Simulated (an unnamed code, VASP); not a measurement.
## Two plane-wave programs on Al2Cu

```xyz
6
Lattice="-3.0867 3.0867 2.4657 3.0867 -3.0867 2.4657 3.0867 3.0867 -2.4657" Properties=species:S:1:pos:R:3 pbc="T T T"
Al    4.0665    0.9798    0.0000
Al    2.1069    0.9798    2.4657
Al   -0.9798    2.1069    2.4657
Al    0.9798    2.1069    0.0000
Cu    0.0000    0.0000    3.6986
Cu    0.0000    0.0000    1.2329
```

Alike in both runs: task single point; functional PBE; k mesh 10 × 10 × 10; occupations gaussian, width 0.15 eV; no spin polarisation.

|  | VASP | unnamed code |
| --- | --- | --- |
| version | VASP 6.6.1 | unnamed code |
| potentials or method | VASP PAW PBE potentials, release 64 (Al, Cu) | scalar-relativistic, plane waves, PAW |
| plane-wave cutoff (eV) | 520 | 520 |
| valence electrons in the cell | 34 | 50 |

|  | VASP | unnamed code | unnamed code less VASP |
| --- | --- | --- | --- |
| gap on the k mesh at the Fermi level (eV) | none | none | - |
| pressure (GPa) | -4.2 | -4.4 | -0.18 |
| traceless stress, the component that is largest in VASP (GPa) | 0.75 | 0.73 | -0.023 |

A gap of «none» marks a metal or a gap that the smearing closes. VASP's potentials hold 34 valence electrons a cell and the unnamed code's 50, so a difference there can come from the potentials and not from the codes.

Cost of the runs:

|  | VASP | unnamed code |
| --- | --- | --- |
| wall time | not given | 4 s |
| run on | 1 core | 4 threads |
| processor | Intel Xeon 6975P-C (Granite Rapids) | Intel Xeon 6975P-C (Granite Rapids) |
| launch command | `mpirun -np 1 vasp_std > vasp.out` | `dft run input.yaml --threads 4 --pin off --max-ram 8192MiB --backend cpu --events-out ev --progress --plain --runs-dir out` |

Each run was timed once on a host shared with other jobs, which can slow it. A time includes anything else that the run computed. The unnamed code was a development build. These times show the scale of the cost.
